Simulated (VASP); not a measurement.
Wanted: the native input for a VASP 6.6.1 run.

- Task: single point
- Functional: PBE
- Potentials or basis: VASP PAW PBE potentials, release 64 (Mn_pv, O)
- Cutoff: 520 eV
- k mesh: 6 × 6 × 6
- Occupations: gaussian, width 0.1 eV
- Spin: collinear spin, ferromagnetic start
- Starting moments: [4.0, 0.0] μB
- Dipole correction: no
- Further INCAR settings: ALGO = Normal; EDIFF = 1e-06; NBANDS = 20

The structure of MnO lies in POSCAR:

```
MnO
1.0
    0.0000000000      2.5443376084      2.5443376084
    2.5443376084      0.0000000000      2.5443376084
    2.5443376084      2.5443376084      0.0000000000
Mn O
1 1
Direct
    0.0000000000      0.0000000000      0.0000000000
    0.7500000000      0.7500000000      0.7500000000
```

These files were run (other wordings do the same):

INCAR

```
SYSTEM = MnO
  PREC = Accurate
  ENCUT = 520
  EDIFF = 1E-6
  ISMEAR = 0
  SIGMA = 0.1
  LREAL = .FALSE.
  LASPH = .TRUE.
  NELM = 150
  ALGO = Normal
  ISIF = 2
  LWAVE = .FALSE.
  LCHARG = .FALSE.
  ISPIN = 2
  MAGMOM = 4 0
  LORBIT = 11
  LMAXMIX = 4
  GGA = PE
  NBANDS = 20
```

KPOINTS

```
Automatic mesh
0
G
  6 6 6
  0 0 0
```

Potentials or basis: VASP PAW PBE potentials, release 64 (Mn_pv, O).

Run with:

```console
$ cat potpaw_PBE.64/Mn_pv/POTCAR potpaw_PBE.64/O/POTCAR > POTCAR
$ mpirun -np 1 vasp_std > vasp.out
```

It gave:

| Item | Value |
| --- | --- |
| Pressure | -13.8 GPa |
| Band gap on the k mesh | zero (filled and empty bands touch) |
| Net moment | 5.00 μB per cell |
| Site moments | Mn +4.48; O +0.15 μB |
| Valence electrons inside the program's atomic spheres | Mn 11.23; O 4.92 |

Caveat: a cell with one magnetic atom can't hold antiferromagnetic order, which such compounds often take; semilocal functionals often make such compounds metallic where correlation or magnetic order opens a gap, which also shifts bond lengths.

It took 15 s on 1 thread of AMD EPYC 9R45 96-Core Processor (Zen 5), with other jobs on the host, peak memory 0.14 GiB.
